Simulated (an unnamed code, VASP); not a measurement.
**Two plane-wave programs on Ti3Sn**

File INCAR:

```
SYSTEM = Ti3Sn
PREC = Accurate ; ENCUT = 520
EDIFF = 1E-6 ; ISMEAR = -1
SIGMA = 0.05 ; LREAL = .False.
LASPH = .True. ; NELM = 60
ALGO = Normal ; ISIF = 2
LWAVE = .False. ; LCHARG = .False.
GGA = CA ; NBANDS = 33
```

File KPOINTS:

```
regular mesh
0
Gamma
  4 4 4
  0 0 0
```

The input POSCAR:

```
Ti3Sn
1.0
    4.1569290000      0.0000000000      0.0000000000
    0.0000000000      4.1569290000      0.0000000000
    0.0000000000      0.0000000000      4.1569290000
Ti Sn
3 1
Direct
    0.4952771673      0.5020906586      0.0120416296
    0.4969074613     -0.0115301443      0.5147460862
    0.0036814001      0.5059924752      0.5126446873
   -0.0045162660     -0.0073393200      0.0173528384
```

Input for the unnamed code:

```yaml
crystal:
  lattice:
    - [4.156929, 0.0, 0.0]
    - [0.0, 4.156929, 0.0]
    - [0.0, 0.0, 4.156929]
  atoms:
    - { symbol: Ti, position: [0.49527716730559873, 0.5020906585894888, 0.01204162955046247] }
    - { symbol: Ti, position: [0.4969074613329491, -0.011530144268515891, 0.514746086231021] }
    - { symbol: Ti, position: [0.0036814000801015157, 0.5059924752341316, 0.5126446873083536] }
    - { symbol: Sn, position: [-0.0045162660288578646, -0.007339319967689541, 0.01735283842400789] }
kpoints:
  mp_grid:
    grid: [4, 4, 4]
hamiltonian:
  xc: lda
scf:
  mixing:
    algorithm: broyden
    preconditioner: kerker_dos
  occupations:
    method: fermi_dirac
    width: 0.05
output:
  forces: true
```

Alike in both runs: task single point; functional LDA; k mesh 4 × 4 × 4; occupations fermi-dirac, width 0.05 eV; no spin polarisation.

|  | VASP | unnamed code |
| --- | --- | --- |
| version | VASP 6.6.1 | unnamed code |
| potentials or method | VASP PAW LDA potentials, release 64 (Ti_sv, Sn_d) | plane waves, PAW |
| plane-wave cutoff (eV) | 520 | 420 |
| valence electrons in the cell | 50 | 50 |

|  | VASP | unnamed code | unnamed code less VASP |
| --- | --- | --- | --- |
| rms of the force components (eV/Å) | 0.158 | 0.157 | -0.0010 |

LDA's correlation is that of Perdew and Zunger in VASP and of Perdew and Wang (1992) in the unnamed code. Atom by atom the forces differ by 0.001 eV/Å (rms over components).

The k mesh is coarse, so the values compare programs but aren't converged.
